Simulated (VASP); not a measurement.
# AsPt2 (P1) in VASP: single point with PBE

Aim: the single point of AsPt2 with PBE.

All numbers are computed with VASP 6.6.1; they aren't measurements. Logs are shortened: lines on timing, memory, paths and dates and some standing lists are left out, and cuts for length are marked.

## Step 1: The cell of the first run

The typed cell holds 3 atoms: a = 3.360 Å, b = 3.461 Å, c = 5.714 Å, α = 91.18°, β = 90.18°, γ = 116.60°.

## Step 2: Single point, PBE

Input file INCAR:

```
SYSTEM = AsPt2
  ALGO = Normal
  EDIFF = 1E-6
  ENCUT = 500
  GGA = PE
  GGA_COMPAT = .False.
  ISIF = 2
  ISMEAR = -1
  LASPH = .True.
  LCHARG = .True.
  LELF = .True.
  LREAL = .False.
  LVHAR = .True.
  LWAVE = .False.
  NBANDS = 20
  NELM = 120
  PREC = Accurate
  SIGMA = 0.15
```

Input file KPOINTS:

```
k-points
0
Gamma
  3 3 1
  0 0 0
```

Input file POSCAR:

```
AsPt2
1.0
    3.3596430000      0.0730330000     -0.0048980000
   -1.6165720000      3.0599000000     -0.0352370000
   -0.0079980000     -0.0710620000      5.7133500000
As Pt
1 2
Direct
    0.8069840000      0.5232880000      0.8282990000
    1.1348710000      1.2637390000      1.0788530000
    1.4180330000      0.8381060000      1.5241830000
```

Potentials or basis: VASP PAW PBE potentials, release 64 (As, Pt).

On the command line:

```console
$ cat potpaw_PBE.64/As/POTCAR potpaw_PBE.64/Pt/POTCAR > POTCAR
$ mpirun -np 1 vasp_std > vasp.out
```

OUTCAR:

```text
SYSTEM = AsPt2
   EDIFF = 1E-6
   ENCUT = 500
   GGA = PE
   ISIF = 2
   ISMEAR = -1
   LASPH = .True.
   LREAL = .False.
   NELM = 120
   PREC = Accurate

 ion  position               nearest neighbor table
   1  0.807  0.523  0.828-   2 2.24   2 2.49   3 2.55   2 2.67   3 2.69   3 2.72
   2  0.135  0.264  0.079-   1 2.24   1 2.49   1 2.67   3 3.07   3 3.31   3 3.39
   3  0.418  0.838  0.524-   1 2.55   1 2.69   1 2.72   2 3.07   2 3.31   2 3.39

  LATTYP: Found a triclinic cell.
 ALAT       =     3.5854116238
 B/A-ratio  =     0.9372536924
 C/A-ratio  =     1.5936238599
 COS(alpha) =     0.0031271639
 COS(beta)  =     0.0227409784
 COS(gamma) =     0.5050478668

  Lattice vectors:

 A1 = (   1.7430710000,   3.1329330000,  -0.0401350000)
 A2 = (   3.3596430000,   0.0730330000,  -0.0048980000)
 A3 = (   0.0079980000,   0.0710620000,  -5.7133500000)

Analysis of symmetry for initial positions (statically):
=====================================================================
 Subroutine PRICEL returns:
 Original cell was already a primitive cell.

 Routine SETGRP: Setting up the symmetry group for a
 triclinic supercell.

 Subroutine GETGRP returns: Found  1 space group operations
 (whereof  1 operations were pure point group operations)
 out of a pool of  2 trial point group operations.

The static configuration has the point symmetry C_1 .

Analysis of symmetry for dynamics (positions and initial velocities):
=====================================================================
 Subroutine PRICEL returns:
 Original cell was already a primitive cell.

 Routine SETGRP: Setting up the symmetry group for a
 triclinic supercell.

 Subroutine GETGRP returns: Found  1 space group operations
 (whereof  1 operations were pure point group operations)
 out of a pool of  2 trial point group operations.

The dynamic configuration has the point symmetry C_1 .

 Subroutine INISYM returns: Found  1 space group operations
 (whereof  1 operations are pure point group operations),
 and found     1 'primitive' translations

----------------------------------------------------------------------------------------

                                     Primitive cell

  volume of cell :      59.3997

  direct lattice vectors                    reciprocal lattice vectors
     3.359643000  0.073033000 -0.004898000     0.294273904  0.155494499  0.002345971
    -1.616572000  3.059900000 -0.035237000    -0.007018809  0.323146139  0.004009430
    -0.007998000 -0.071062000  5.713350000     0.000208990  0.002126303  0.175055400

  length of vectors
     3.360440283  3.460857508  5.713797511     0.332838059  0.323247221  0.175068438

  position of ions in fractional coordinates (direct lattice)
     0.806984000  0.523288000  0.828299000
     0.134871000  0.263739000  0.078853000
     0.418033000  0.838106000  0.524183000

  ion indices of the primitive-cell ions
   primitive index   ion index
                 1           1
                 2           2
                 3           3

----------------------------------------------------------------------------------------

 KPOINTS: k-points

Automatic generation of k-mesh.
 Grid dimensions read from file:
 generate k-points for:    3    3    1

 Generating k-lattice:

  Cartesian coordinates                     Fractional coordinates (reciprocal lattice)
     0.098091301  0.051831500  0.000781990     0.333333333 -0.000000000  0.000000000
    -0.002339603  0.107715380  0.001336477     0.000000000  0.333333333 -0.000000000
     0.000208990  0.002126303  0.175055400    -0.000000000  0.000000000  1.000000000

  Length of vectors
     0.110946020  0.107749074  0.175068438

  Shift w.r.t. Gamma in fractional coordinates (k-lattice)
     0.000000000  0.000000000  0.000000000

 Subroutine IBZKPT returns following result:
 ===========================================

 Found      5 irreducible k-points:

 Following reciprocal coordinates:
            Coordinates               Weight
  0.000000  0.000000  0.000000      1.000000
  0.333333  0.000000 -0.000000      2.000000
 -0.000000  0.333333  0.000000      2.000000
  0.333333  0.333333 -0.000000      2.000000
 -0.333333  0.333333  0.000000      2.000000
   k-points           NKPTS =      5   k-points in BZ     NKDIM =      5   number of bands    NBANDS=     20
   number of dos      NEDOS =    301   number of ions     NIONS =      3
   total plane-waves  NPLWV =  32928
   dimension x,y,z NGX =    28 NGY =   28 NGZ =   42
   dimension x,y,z NGXF=    56 NGYF=   56 NGZF=   84
   ions per type =               1   2
   NGX,Y,Z   is equivalent  to a cutoff of  13.85, 13.45, 12.22 a.u.
   NGXF,Y,Z  is equivalent  to a cutoff of  27.70, 26.90, 24.44 a.u.
 SYSTEM =  AsPt2
   PREC   = accura    normal or accurate (medium, high low for compatibility)
   ISTART =      0    job   : 0-new  1-cont  2-samecut
   ICHARG =      2    charge: 1-file 2-atom 10-const
   ISPIN  =      1    spin polarized calculation?
   LNONCOLLINEAR =      F non collinear calculations
   LSORBIT =      F    spin-orbit coupling
   LASPH  =      T    aspherical Exc in radial PAW
   ENCUT  =  500.0 eV  36.75 Ry    6.06 a.u.   6.13  6.31 10.42*2*pi/ulx,y,z
   NELM   =    120;   NELMIN=  2; NELMDL= -5     # of ELM steps
   EDIFF  = 0.1E-05   stopping-criterion for ELM
   LREAL  =      F    real-space projection
   EDIFFG = 0.1E-04   stopping-criterion for IOM
   NSW    =      0    number of steps for IOM
   IBRION =     -1    ionic relax: 0-MD 1-quasi-New 2-CG
   NFREE  =      0    steps in history (QN), initial steepest desc. (CG)
   ISIF   =      2    stress and relaxation
   ISYM   =      2    0-nonsym 1-usesym 2-fastsym
   POTIM  = 0.5000    time-step for ionic-motion
   TEBEG  =    0.0;   TEEND  =   0.0 temperature during run
   PSTRESS=    0.0 pullay stress
   NELECT =      25.0000    total number of electrons
   NUPDOWN=      -1.0000    fix difference up-down
   EMIN   =  10.00;   EMAX   =-10.00  energy-range for DOS
   EFERMI =   0.00;   METHOD = LEGACY
   ISMEAR =    -1;   SIGMA  =   0.15  broadening in eV -4-tet -1-fermi 0-gaus
   EFERMI_NEDOS =   21; number of points for ismear=-14 and -15
   IALGO  =     38    algorithm
   IMIX   =      4    mixing-type and parameters
     AMIX     =   0.40;   BMIX     =  1.00
     AMIX_MAG =   1.60;   BMIX_MAG =  1.00
  volume/ion in A,a.u.               =      19.80       133.62
  Fermi-wavevector in a.u.,A,eV,Ry     =   1.226856  2.318421 20.479146  1.505175
  Thomas-Fermi vector in A             =   2.361841
   LORBIT       =      0    0 simple, 1 ext, 2 COOP (PROOUT), +10 PAW based schemes
   GGA     = PE    functional components
   LHFCALC =     F    Hartree Fock is set to
   AEXX    =    0.0000 exact exchange contribution
   IVDW    =     0    specifies the selected vdW correction
   LEPSILON=     F    determine dielectric tensor
   LRPA    =     F    only Hartree local field effects (RPA)
 non-spin polarized calculation
  energy-cutoff  :      500.00
  volume of cell :       59.40
 maximum number of plane-waves:      1519
 NGX is ok and might be reduce to    28
   NGX = 13   NGY = 13   NGZ = 21

 number of electron      24.9999998 magnetization

 Free energy of the ion-electron system (eV)
  ---------------------------------------------------
  ext. energy  EPLUGINS =         0.00000000
  ---------------------------------------------------
  free energy    TOTEN  =       -15.97527396 eV

  energy without entropy =      -15.85280144  energy(sigma->0) =      -15.91403770

 E-fermi :   6.7730     XC(G=0): -11.2660

 val. band max:        6.1550665519   @ k =   0.3333   0.3333  -0.0000
 cond. band min:       6.8073765711   @ k =  -0.0000   0.3333   0.0000
 fundamental gap:      0.6523100192
 Fermi energy:         6.7730486186

 k-point     1 :       0.0000    0.0000    0.0000
  band No.  band energies     occupation
      1      -6.4630      2.00000
      2       0.4203      2.00000
      3       2.4256      2.00000
      4       2.5000      2.00000
      5       3.0224      2.00000
      6       3.5848      2.00000
[... 12 lines left out ...]
     19      17.3325      0.00000
     20      18.5390      0.00000

 k-point     2 :       0.3333    0.0000   -0.0000
  band No.  band energies     occupation
      1      -5.3325      2.00000
      2       0.4835      2.00000
      3       1.4870      2.00000
      4       2.3041      2.00000
      5       2.9937      2.00000
      6       3.4720      2.00000
[... 12 lines left out ...]
     19      16.9689      0.00000
     20      17.5704      0.00000

 k-point     3 :      -0.0000    0.3333    0.0000
  band No.  band energies     occupation
      1      -5.4482      2.00000
      2       0.5953      2.00000
      3       1.4364      2.00000
      4       2.2606      2.00000
      5       2.8965      2.00000
      6       3.4136      2.00000
[... 12 lines left out ...]
     19      17.2785      0.00000
     20      18.4029      0.00000

 k-point     4 :       0.3333    0.3333   -0.0000
  band No.  band energies     occupation
      1      -4.6066      2.00000
      2       0.7529      2.00000
      3       1.2340      2.00000
      4       2.0025      2.00000
      5       3.1393      2.00000
      6       3.3137      2.00000
[... 12 lines left out ...]
     19      12.5726      0.00000
     20      17.4791      0.00000

 k-point     5 :      -0.3333    0.3333    0.0000
  band No.  band energies     occupation
      1      -5.2279      2.00000
      2       0.5277      2.00000
      3       1.6793      2.00000
      4       2.3568      2.00000
      5       2.9646      2.00000
      6       3.3728      2.00000
[... 12 lines left out ...]
     19      16.5499      0.00000
     20      17.1835      0.00000

------------------------ aborting loop because EDIFF is reached ----------------------------------------

  FORCE on cell =-STRESS in cart. coord.  units (eV):
  Direction    XX          YY          ZZ          XY          YZ          ZX
  --------------------------------------------------------------------------------------
  -------------------------------------------------------------------------------------
  Total       -0.8626940     -4.5244259     -0.9081835     -1.3339028     -1.7154544      2.0964042
  in kB      -23.2692967   -122.0365603    -24.4962761    -35.9791317    -46.2706559     56.5459489
  external PRESSURE =     -56.6007110 kB  Pullay stress =       0.0000000 kB

 VOLUME and BASIS-vectors are now :
 -----------------------------------------------------------------------------
  energy-cutoff  :      500.00
  volume of cell :       59.40
      direct lattice vectors                 reciprocal lattice vectors
     3.359643000  0.073033000 -0.004898000     0.294273904  0.155494499  0.002345971
    -1.616572000  3.059900000 -0.035237000    -0.007018809  0.323146139  0.004009430
    -0.007998000 -0.071062000  5.713350000     0.000208990  0.002126303  0.175055400

 POSITION                                       TOTAL-FORCE (eV/Angst)
 -----------------------------------------------------------------------------------
      1.85862      1.60128      4.70997        -1.861496      1.128858     -2.905343
      0.02613      0.81126      0.44056         1.709269     -1.320449      2.991065
      0.04539      2.55780      2.96326         0.152227      0.191591     -0.085722
 -----------------------------------------------------------------------------------
    total drift:                                0.000308     -0.000154      0.000080

  FREE ENERGIE OF THE ION-ELECTRON SYSTEM (eV)
  ---------------------------------------------------
  free  energy   TOTEN  =       -15.9752739616 eV

  energy  without entropy=      -15.8528014357  energy(sigma->0) =      -15.91403770
```

Run time: 18 s. Hardware: 1 thread of Intel Xeon 8481C, shared host; peak memory 0.17 GiB.

What came out:

* Free energy: -15.9753 eV
* Pressure: -5.7 GPa
* Largest force: 3.689 eV/Å
* Band gap on the k mesh: zero (an odd number of electrons rules out a gap without spin polarisation)

Forces in eV/Å, atoms in the order of the input:
```
As  -1.861  1.129 -2.905
Pt   1.709 -1.320  2.991
Pt   0.152  0.192 -0.086
```

Caveat: the k points lie up to 1.10 Å⁻¹ apart, too coarse for converged energies and pressures of a metal; spin-orbit coupling is left out, which moves the levels of the heavy elements; forces of over 1 eV/Å act on the atoms, so gaps and moduli don't describe the material at rest.

The gap in the log of VASP goes by the Fermi energy; the results here count the filled bands.